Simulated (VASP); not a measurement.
Write the native input for VASP 6.6.1 that does the following.

| Property | Result |
| --- | --- |
| Task | single point |
| Functional | PBE |
| Potentials or basis | VASP PAW PBE potentials, release 64 (W_sv, C) |
| Cutoff | 600 eV |
| k mesh | 11 × 11 × 10 |
| Occupations | methfessel-paxton, width 0.1 eV |
| Spin | no spin polarisation |
| Dipole correction | no |
| Further INCAR settings | ALGO = Normal; EDIFF = 1e-06; NBANDS = 16 |

The structure of WC lies in POSCAR:

```
WC
1.0
    2.9447478072      0.0000000000      0.0000000000
   -1.4723739036      2.5502265748      0.0000000000
    0.0000000000      0.0000000000      2.8739279649
W C
1 1
Direct
    0.0000000000      0.0000000000      0.0000000000
    0.6666666667      0.3333333333      0.5000000000
```

One way to write it, as run:

INCAR

```
SYSTEM = WC
ALGO = Normal ; EDIFF = 1E-6
ENCUT = 600 ; GGA = PE
GGA_COMPAT = .False. ; ISIF = 2
ISMEAR = 1 ; LASPH = .True.
LCHARG = .True. ; LELF = .True.
LREAL = .False. ; LVHAR = .True.
LWAVE = .False. ; NBANDS = 16
NELM = 120 ; PREC = Accurate
SIGMA = 0.1
```

KPOINTS

```
k-points
0
Gamma
  11 11 10
  0 0 0
```

Potentials or basis: VASP PAW PBE potentials, release 64 (W_sv, C).

Command:

```console
$ cat potpaw_PBE.64/W_sv/POTCAR potpaw_PBE.64/C/POTCAR > POTCAR
$ mpirun -np 1 vasp_std > vasp.out
```

It gave:

```yaml
Pressure: -8.3 GPa
Band_gap_on_the_k_mesh: zero (bands 9 and 10 overlap by 1.18 eV)
```

Caveat: the cell stands under tension; spin-orbit coupling is left out, which moves the levels of the heavy elements.

It took 20 s on 1 thread of Intel(R) Xeon(R) Processor (Emerald Rapids), on a shared host, peak memory 0.17 GiB.
